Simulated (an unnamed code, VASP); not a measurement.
# InGaN in VASP and in the unnamed code

```xyz
3
Lattice="4.5745 0.0000 0.0000 -2.2873 3.9617 0.0000 0.0000 0.0000 3.0437" Properties=species:S:1:pos:R:3 pbc="T T T"
In    0.0000    2.6411    1.5219
Ga    0.0000    0.0000    1.5219
N     2.2873    1.3206    0.0000
```

Change from the starting cell: species swapped into the CaCuGe type (P-6m2, No. 187).

Alike in both runs: functional PBE; k mesh 6 × 6 × 4; occupations gaussian, width 0.1 eV; collinear spin.

The unnamed code relaxed the structure, and its values are those at the end. VASP's run is a single point on that final structure, the one shown.

|  | VASP | unnamed code |
| --- | --- | --- |
| version | VASP 6.6.1 | unnamed code |
| potentials or method | VASP PAW PBE potentials, release 64 (In_d, Ga_d, N) | scalar-relativistic, plane waves, PAW |
| plane-wave cutoff (eV) | 520 | 420 |
| valence electrons in the cell | 31 | 31 |

|  | VASP | unnamed code | unnamed code less VASP |
| --- | --- | --- | --- |
| gap on the k mesh at the Fermi level (eV) | none | none | - |
| pressure (GPa) | 0.2 | 0.2 | -0.02 |
| net moment per atom (μB) | 0.35 | 0.35 | 0.000 |
| size of the moment on the site where the two differ most (μB) | 0.83 | 1.15 | +0.320 |

Site moments also hang on the region over which each program counts them. A gap of «none» marks a metal or a gap that the smearing closes.

The k mesh is coarse, so the values compare programs but aren't converged.

Cost of the runs:

- unnamed code: 133 s of wall time on 1 thread of an Intel Xeon at 2.5 GHz (Skylake/Cascade Lake), started by `dft run input.yaml --threads 1 --pin off --max-ram 2560MiB --backend cpu --events-out ev --progress --plain --runs-dir out`.

Each run was timed once on a host shared with other jobs, which can slow it. The unnamed code's time covers its whole relaxation, of 8 steps. The unnamed code was a development build. These times show the scale of the cost.
